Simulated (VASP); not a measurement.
Write the native input for VASP 6.6.1 that does the following.

```yaml
Task: single point
Functional: PBE
Potentials_or_basis: VASP PAW PBE potentials, release 64 (In_d, As)
Cutoff: 400 eV
k_mesh: 6 × 6 × 1
Occupations: gaussian, width 0.01 eV
Spin: no spin polarisation
Dipole_correction: yes
Further_INCAR_settings: ALGO = Normal; EDIFF = 1e-06; NBANDS = 16; NELMDL = -8
```

The structure of InAs lies in POSCAR:

```
InAs
1.0
    4.3155702627      0.0000000000      0.0000000000
   -2.1577851313      3.7373934793      0.0000000000
    0.0000000000      0.0000000000     24.6000000000
In As
1 1
Direct
    0.3333333333      0.6666666667      0.3210444622
    0.6666666667      0.3333333333      0.3456222045
```

The input as run:

INCAR

```
SYSTEM = InAs
PREC = Accurate
ENCUT = 400
EDIFF = 1E-6
ISMEAR = 0
SIGMA = 0.01
LREAL = .FALSE.
LASPH = .TRUE.
NELM = 120
ALGO = Normal
ISIF = 2
LWAVE = .FALSE.
LCHARG = .FALSE.
LDIPOL = .TRUE.
IDIPOL = 3
DIPOL = 0.5 0.5 0.333
GGA = PE
NBANDS = 16
GGA_COMPAT = .FALSE.
NELMDL = -8
```

KPOINTS

```
regular mesh
0
G
  6 6 1
  0 0 0
```

Potentials or basis: VASP PAW PBE potentials, release 64 (In_d, As).

The run is started by

```bash
$ cat potpaw_PBE.64/In_d/POTCAR potpaw_PBE.64/As/POTCAR > POTCAR
$ mpirun -np 1 vasp_std > vasp.out
```

Results of the run:

* Largest force: 0.199 eV/Å
* Band gap on the k mesh: 0.80 eV (least direct gap 0.84 eV)

Caveat: semilocal functionals underestimate gaps, and a narrow one can read as zero; spin-orbit coupling is left out, which moves the levels of the heavy elements.

It took 62 s on 1 thread of Intel Xeon 8481C (shared host), peak memory 0.35 GiB.
